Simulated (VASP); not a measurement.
# I (Cmce) in VASP: notebook

I is run at these levels: LDA; tasks: single point.

Everything below comes from runs of VASP 6.6.1. Logs are shortened: lines on timing, memory, paths and dates and some standing lists are left out, and cuts for length are marked.

**1. The cell of the first run**

Symmetry: Cmce, No. 64, orthorhombic system. Conventional cell: a = 7.134 Å, b = 4.313 Å, c = 9.541 Å, α = 90.00°, β = 90.00°, γ = 90.00°. Within 3.7 Å of I (site symmetry m) lie 4 I at 2.81 to 3.63 Å.

**2. Single point, LDA**

INCAR

```
  ALGO = Normal
  EDIFF = 1E-6
  ENCUT = 520
  ISIF = 2
  ISMEAR = 0
  LASPH = T
  LCHARG = F
  LREAL = F
  LWAVE = F
  NBANDS = 22
  NELM = 60
  PREC = Accurate
  SIGMA = 0.05
```

KPOINTS

```
k-points
0
Gamma
  12 12 6
```

POSCAR

```
I
1.0
    3.5669399310     -2.1563844885      0.0000000000
    3.5669399310      2.1563844885      0.0000000000
    0.0000000000      0.0000000000      9.5408422611
I
4
Direct
    0.8211884019      0.1788115981      0.1230755329
    0.1788115981      0.8211884019      0.8769244671
    0.3211884019      0.6788115981      0.3769244671
    0.6788115981      0.3211884019      0.6230755329
```

Potentials or basis: VASP PAW LDA potentials, release 64 (I).

On the command line:

```sh
cat potpaw_LDA.64/I/POTCAR > POTCAR
mpirun -np 1 vasp_std > vasp.out
```

OUTCAR:

```text
EDIFF = 1E-6
   ENCUT = 520
   ISIF = 2
   ISMEAR = 0
   LASPH = T
   LREAL = F
   NELM = 60
   PREC = Accurate

 ion  position               nearest neighbor table
   1  0.821  0.179  0.123-   2 2.81   3 3.24   3 3.24
   2  0.179  0.821  0.877-   1 2.81   4 3.24   4 3.24
   3  0.321  0.679  0.377-   4 2.81   1 3.24   1 3.24
   4  0.679  0.321  0.623-   3 2.81   2 3.24   2 3.24

  LATTYP: Found a base centered orthorhombic cell.
 ALAT       =     4.3127689770
 B/A-ratio  =     1.6541298410
 C/A-ratio  =     2.2122312398

  Lattice vectors:

 A1 = (  -3.5669399310,  -2.1563844885,   0.0000000000)
 A2 = (   3.5669399310,  -2.1563844885,   0.0000000000)
 A3 = (   0.0000000000,   0.0000000000,   9.5408422611)

Analysis of symmetry for initial positions (statically):
=====================================================================
 Subroutine PRICEL returns:
 Original cell was already a primitive cell.

 Routine SETGRP: Setting up the symmetry group for a
 base centered orthorhombic supercell.

 Subroutine GETGRP returns: Found  8 space group operations
 (whereof  4 operations were pure point group operations)
 out of a pool of  8 trial point group operations.

The static configuration has the point symmetry C_2h.
 The point group associated with its full space group is D_2h.

Analysis of symmetry for dynamics (positions and initial velocities):
=====================================================================
 Subroutine PRICEL returns:
 Original cell was already a primitive cell.

 Routine SETGRP: Setting up the symmetry group for a
 base centered orthorhombic supercell.

 Subroutine GETGRP returns: Found  8 space group operations
 (whereof  4 operations were pure point group operations)
 out of a pool of  8 trial point group operations.

The dynamic configuration has the point symmetry C_2h.
 The point group associated with its full space group is D_2h.

 Subroutine INISYM returns: Found  8 space group operations
 (whereof  4 operations are pure point group operations),
 and found     1 'primitive' translations

----------------------------------------------------------------------------------------

                                     Primitive cell

  volume of cell :     146.7705

  direct lattice vectors                    reciprocal lattice vectors
     3.566939931 -2.156384489  0.000000000     0.140176176 -0.231869596  0.000000000
     3.566939931  2.156384489  0.000000000     0.140176176  0.231869596  0.000000000
     0.000000000  0.000000000  9.540842261     0.000000000  0.000000000  0.104812549

  length of vectors
     4.168099631  4.168099631  9.540842261     0.270948094  0.270948094  0.104812549

  position of ions in fractional coordinates (direct lattice)
     0.821188402  0.178811598  0.123075533
     0.178811598  0.821188402  0.876924467
     0.321188402  0.678811598  0.376924467
     0.678811598  0.321188402  0.623075533

  ion indices of the primitive-cell ions
   primitive index   ion index
                 1           1
                 2           2
                 3           3
                 4           4

----------------------------------------------------------------------------------------

 KPOINTS: k-points

Automatic generation of k-mesh.
 Grid dimensions read from file:
 generate k-points for:   12   12    6

 Generating k-lattice:

  Cartesian coordinates                     Fractional coordinates (reciprocal lattice)
     0.011681348 -0.019322466  0.000000000     0.083333333  0.000000000  0.000000000
     0.011681348  0.019322466  0.000000000     0.000000000  0.083333333  0.000000000
     0.000000000  0.000000000  0.017468758     0.000000000  0.000000000  0.166666667

  Length of vectors
     0.022579008  0.022579008  0.017468758

  Shift w.r.t. Gamma in fractional coordinates (k-lattice)
     0.000000000  0.000000000  0.000000000

 Subroutine IBZKPT returns following result:
 ===========================================

 Found    172 irreducible k-points:

 Following reciprocal coordinates:
            Coordinates               Weight
  0.000000  0.000000  0.000000      1.000000
  0.083333  0.000000  0.000000      4.000000
  0.166667  0.000000  0.000000      4.000000
  0.250000  0.000000  0.000000      4.000000
  0.333333  0.000000  0.000000      4.000000
  0.416667  0.000000  0.000000      4.000000
[... 16 lines left out ...]
  0.500000  0.166667  0.000000      4.000000
 -0.416667  0.166667  0.000000      4.000000
 [... further k-points ...]
   k-points           NKPTS =    172   k-points in BZ     NKDIM =    172   number of bands    NBANDS=     22
   number of dos      NEDOS =    301   number of ions     NIONS =      4
   total plane-waves  NPLWV =  73728
   dimension x,y,z NGX =    32 NGY =   32 NGZ =   72
   dimension x,y,z NGXF=    64 NGYF=   64 NGZF=  144
   ions per type =               4
   NGX,Y,Z   is equivalent  to a cutoff of  12.76, 12.76, 12.55 a.u.
   NGXF,Y,Z  is equivalent  to a cutoff of  25.53, 25.53, 25.09 a.u.
 SYSTEM =  unknown system
   PREC   = accura    normal or accurate (medium, high low for compatibility)
   ISTART =      0    job   : 0-new  1-cont  2-samecut
   ICHARG =      2    charge: 1-file 2-atom 10-const
   ISPIN  =      1    spin polarized calculation?
   LNONCOLLINEAR =      F non collinear calculations
   LSORBIT =      F    spin-orbit coupling
   LASPH  =      T    aspherical Exc in radial PAW
   ENCUT  =  520.0 eV  38.22 Ry    6.18 a.u.   7.75  7.75 17.74*2*pi/ulx,y,z
   NELM   =     60;   NELMIN=  2; NELMDL= -5     # of ELM steps
   EDIFF  = 0.1E-05   stopping-criterion for ELM
   LREAL  =      F    real-space projection
   EDIFFG = 0.1E-04   stopping-criterion for IOM
   NSW    =      0    number of steps for IOM
   IBRION =     -1    ionic relax: 0-MD 1-quasi-New 2-CG
   NFREE  =      0    steps in history (QN), initial steepest desc. (CG)
   ISIF   =      2    stress and relaxation
   ISYM   =      2    0-nonsym 1-usesym 2-fastsym
   POTIM  = 0.5000    time-step for ionic-motion
   TEBEG  =    0.0;   TEEND  =   0.0 temperature during run
   PSTRESS=    0.0 pullay stress
   NELECT =      28.0000    total number of electrons
   NUPDOWN=      -1.0000    fix difference up-down
   EMIN   =  10.00;   EMAX   =-10.00  energy-range for DOS
   EFERMI =   0.00;   METHOD = LEGACY
   ISMEAR =     0;   SIGMA  =   0.05  broadening in eV -4-tet -1-fermi 0-gaus
   EFERMI_NEDOS =   21; number of points for ismear=-14 and -15
   IALGO  =     38    algorithm
   IMIX   =      4    mixing-type and parameters
     AMIX     =   0.40;   BMIX     =  1.00
     AMIX_MAG =   1.60;   BMIX_MAG =  1.00
  volume/ion in A,a.u.               =      36.69       247.61
  Fermi-wavevector in a.u.,A,eV,Ry     =   0.942427  1.780930 12.084280  0.888170
  Thomas-Fermi vector in A             =   2.070036
   LORBIT       =      0    0 simple, 1 ext, 2 COOP (PROOUT), +10 PAW based schemes
   GGA     = CA    functional components
   LHFCALC =     F    Hartree Fock is set to
   AEXX    =    0.0000 exact exchange contribution
   IVDW    =     0    specifies the selected vdW correction
   LEPSILON=     F    determine dielectric tensor
   LRPA    =     F    only Hartree local field effects (RPA)
 non-spin polarized calculation
 Gauss-broadening in eV      SIGMA  =   0.05
  energy-cutoff  :      520.00
  volume of cell :      146.77
 maximum number of plane-waves:      3976
   NGX = 15   NGY = 15   NGZ = 35

 number of electron      27.9999996 magnetization

 Free energy of the ion-electron system (eV)
  ---------------------------------------------------
  ext. energy  EPLUGINS =         0.00000000
  ---------------------------------------------------
  free energy    TOTEN  =        -8.10273887 eV

  energy without entropy =       -8.10273887  energy(sigma->0) =       -8.10273887

 E-fermi :   4.3422     XC(G=0):  -9.0457

 val. band max:        4.0633148668   @ k =   0.0000   0.0000   0.0000
 cond. band min:       4.7763166384   @ k =   0.5000   0.5000   0.3333
 fundamental gap:      0.7130017716
 Fermi energy:         4.3422332061

 k-point     1 :       0.0000    0.0000    0.0000
  band No.  band energies     occupation
      1     -10.0515      2.00000
      2      -9.0912      2.00000
      3      -8.4909      2.00000
      4      -6.7671      2.00000
      5      -0.9994      2.00000
      6       0.9186      2.00000
[... 14 lines left out ...]
     21      10.8327      0.00000
     22      11.7683      0.00000

 k-point     2 :       0.0833    0.0000    0.0000
  band No.  band energies     occupation
      1     -10.0110      2.00000
      2      -9.0710      2.00000
      3      -8.4604      2.00000
      4      -6.8000      2.00000
      5      -0.9741      2.00000
      6       0.8298      2.00000
[... 14 lines left out ...]
     21      10.9418      0.00000
     22      11.3137      0.00000

 k-point     3 :       0.1667    0.0000    0.0000
  band No.  band energies     occupation
      1      -9.8927      2.00000
      2      -9.0168      2.00000
      3      -8.3729      2.00000
      4      -6.8987      2.00000
      5      -0.9242      2.00000
      6       0.4632      2.00000
[... 14 lines left out ...]
     21      10.9987      0.00000
     22      11.2293      0.00000

 k-point     4 :       0.2500    0.0000    0.0000
  band No.  band energies     occupation
      1      -9.7079      2.00000
      2      -8.9491      2.00000
      3      -8.2394      2.00000
      4      -7.0596      2.00000
      5      -0.9345      2.00000
      6      -0.1316      2.00000
[... 14 lines left out ...]
     21      11.2355      0.00000
     22      11.8943      0.00000

 k-point     5 :       0.3333    0.0000    0.0000
  band No.  band energies     occupation
      1      -9.4777      2.00000
      2      -8.9024      2.00000
      3      -8.0763      2.00000
      4      -7.2678      2.00000
      5      -1.0721      2.00000
      6      -0.6791      2.00000
[... 14 lines left out ...]
     21      11.5174      0.00000
     22      12.6885      0.00000

 k-point     6 :       0.4167    0.0000    0.0000
  band No.  band energies     occupation
      1      -9.2373      2.00000
      2      -8.9209      2.00000
      3      -7.8978      2.00000
      4      -7.4933      2.00000
      5      -1.2280      2.00000
      6      -1.0670      2.00000
[... 14 lines left out ...]
     21      12.2087      0.00000
     22      12.4947      0.00000

 k-point     7 :       0.5000    0.0000    0.0000
  band No.  band energies     occupation
      1      -9.0360      2.00000
      2      -9.0360      2.00000
      3      -7.7059      2.00000
      4      -7.7059      2.00000
      5      -1.2496      2.00000
      6      -1.2496      2.00000
[... 324 lines left out ...]
      6       0.6673      2.00000
[... 14 lines left out ...]
     21      11.4415      0.00000
     22      11.5008      0.00000

 k-point    21 :       0.3333    0.1667    0.0000
  band No.  band energies     occupation
      1      -9.7141      2.00000
      2      -8.8898      2.00000
      3      -8.2211      2.00000
      4      -6.8762      2.00000
      5      -0.8077      2.00000
      6       0.2586      2.00000
[... 14 lines left out ...]
     21      11.1813      0.00000
     22      11.4722      0.00000

 k-point    22 :       0.4167    0.1667    0.0000
  band No.  band energies     occupation
      1      -9.5210      2.00000
      2      -8.8375      2.00000
      3      -8.0861      2.00000
      4      -7.0658      2.00000
      5      -0.8895      2.00000
      6      -0.3299      2.00000
[... 14 lines left out ...]
     21      11.1379      0.00000
     22      12.0037      0.00000

 k-point    23 :       0.5000    0.1667    0.0000
  band No.  band energies     occupation
      1      -9.3092      2.00000
      2      -8.8369      2.00000
      3      -7.9409      2.00000
      4      -7.3043      2.00000
      5      -1.0639      2.00000
      6      -0.8121      2.00000
[... 14 lines left out ...]
     21      11.2048      0.00000
     22      12.4749      0.00000

 k-point    24 :      -0.4167    0.1667    0.0000
  band No.  band energies     occupation
      1      -9.1157      2.00000
      2      -8.9220      2.00000
      3      -7.7916      2.00000
      4      -7.5498      2.00000
      5      -1.1781      2.00000
      6      -1.1133      2.00000
[... 14 lines left out ...]
     21      12.0880      0.00000
     22      12.4673      0.00000

 [... further k-points ...]
[... 5 lines left out ...]
  --------------------------------------------------------------------------------------
  -------------------------------------------------------------------------------------
  Total        0.0516266      0.0419133      0.0265653      0.0000000      0.0000000      0.0000000
  in kB        0.5635667      0.4575339      0.2899929      0.0000000      0.0000000      0.0000000
  external PRESSURE =       0.4370312 kB  Pullay stress =       0.0000000 kB

 VOLUME and BASIS-vectors are now :
 -----------------------------------------------------------------------------
  energy-cutoff  :      520.00
  volume of cell :      146.77
      direct lattice vectors                 reciprocal lattice vectors
     3.566939931 -2.156384489  0.000000000     0.140176176 -0.231869596  0.000000000
     3.566939931  2.156384489  0.000000000     0.140176176  0.231869596  0.000000000
     0.000000000  0.000000000  9.540842261     0.000000000  0.000000000  0.104812549

 POSITION                                       TOTAL-FORCE (eV/Angst)
 -----------------------------------------------------------------------------------
      3.56694     -1.38521      1.17424         0.000000     -0.004542     -0.007236
      3.56694      1.38521      8.36660         0.000000      0.004542      0.007236
      3.56694      0.77117      3.59618         0.000000     -0.004542      0.007236
      3.56694     -0.77117      5.94467         0.000000      0.004542     -0.007236
 -----------------------------------------------------------------------------------
    total drift:                               -0.000000     -0.000000     -0.000000

  FREE ENERGIE OF THE ION-ELECTRON SYSTEM (eV)
  ---------------------------------------------------
  free  energy   TOTEN  =        -8.1027388728 eV

  energy  without entropy=       -8.1027388728  energy(sigma->0) =       -8.10273887
```

Run time: 2.3 min. Hardware: 1 thread of Intel Xeon 6975P-C (Granite Rapids), shared host; peak memory 0.49 GiB.

What came out:

| Property | Result |
| --- | --- |
| Free energy | -8.1027 eV |
| Pressure | 0.0 GPa |
| Largest force | 0.009 eV/Å |
| Band gap on the k mesh | 0.71 eV (least direct gap 0.96 eV) |

Forces in eV/Å, atoms in the order of the input:
```
I    0.000 -0.005 -0.007
I    0.000  0.005  0.007
I    0.000 -0.005  0.007
I    0.000  0.005 -0.007
```

Levels at points of the mesh, in eV from the valence-band top:
| k point | band 10 | band 11 | band 12 | band 13 | band 14 | band 15 | band 16 | band 17 | band 18 | band 19 |
| --- | --- | --- | --- | --- | --- | --- | --- | --- | --- | --- |
| (0.00, 0.00, 0.00) | -1.34 | -0.99 | -0.88 | -0.42 | 0.00 | 1.12 | 1.97 | 4.34 | 5.01 | 5.50 |
| (0.50, 0.00, 0.00) | -2.25 | -1.72 | -1.72 | -1.00 | -1.00 | 2.24 | 2.24 | 4.76 | 4.76 | 6.89 |
| (0.50, 0.50, 0.00) | -2.36 | -1.90 | -1.79 | -1.34 | -0.69 | 0.83 | 1.58 | 4.13 | 5.25 | 5.90 |
| (0.00, 0.00, 0.50) | -1.17 | -0.72 | -0.72 | -0.15 | -0.15 | 1.14 | 1.14 | 5.21 | 5.21 | 5.49 |
| (0.50, 0.00, 0.50) | -1.93 | -1.24 | -1.24 | -0.01 | -0.01 | 1.05 | 1.05 | 5.27 | 5.27 | 5.80 |
| (0.50, 0.50, 0.50) | -2.36 | -1.59 | -1.59 | -1.17 | -1.17 | 0.84 | 0.84 | 5.19 | 5.19 | 6.56 |

Caveat: spin-orbit coupling is left out, which moves the levels of the heavy elements.

**3. Single point, LDA**

INCAR

```
SYSTEM = I
  ALGO = Normal
  EDIFF = 1E-6
  ENCUT = 520
  GGA = CA
  ISIF = 2
  ISMEAR = 0
  LASPH = .TRUE.
  LCHARG = .FALSE.
  LREAL = .FALSE.
  LWAVE = .FALSE.
  NBANDS = 22
  NELM = 60
  PREC = Accurate
  SIGMA = 0.05
```

KPOINTS

```
k-points
0
G
  12 12 6
  0 0 0
```

POSCAR is that of step 2.

Potentials or basis: VASP PAW LDA potentials, release 64 (I).

On the command line:

```sh
cat potpaw_LDA.64/I/POTCAR > POTCAR
mpirun -np 1 vasp_std > vasp.out
```

It took 2.5 min on 1 thread of Intel Xeon 6975P-C (Granite Rapids), shared host; peak memory 0.5 GiB.

Results (log left out):

* Free energy: -8.1027 eV
* Pressure: 0.0 GPa
* Largest force: 0.009 eV/Å
* Band gap on the k mesh: 0.71 eV (least direct gap 0.96 eV)

Forces on the atoms (eV/Å):
```
I    0.000 -0.005 -0.007
I    0.000  0.005  0.007
I    0.000 -0.005  0.007
I    0.000  0.005 -0.007
```

Levels at points of the mesh, in eV from the valence-band top:
```csv
k point,band 10,band 11,band 12,band 13,band 14,band 15,band 16,band 17,band 18,band 19
"(0.00, 0.00, 0.00)",-1.34,-0.99,-0.88,-0.42,0.00,1.12,1.97,4.34,5.01,5.50
"(0.50, 0.00, 0.00)",-2.25,-1.72,-1.72,-1.00,-1.00,2.24,2.24,4.76,4.76,6.89
"(0.50, 0.50, 0.00)",-2.36,-1.90,-1.79,-1.34,-0.69,0.83,1.58,4.13,5.25,5.90
"(0.00, 0.00, 0.50)",-1.17,-0.72,-0.72,-0.15,-0.15,1.14,1.14,5.21,5.21,5.49
"(0.50, 0.00, 0.50)",-1.93,-1.24,-1.24,-0.01,-0.01,1.05,1.05,5.27,5.27,5.80
"(0.50, 0.50, 0.50)",-2.36,-1.59,-1.59,-1.17,-1.17,0.84,0.84,5.19,5.19,6.56
```

Caveat: spin-orbit coupling is left out, which moves the levels of the heavy elements. A k mesh can miss the band edges.
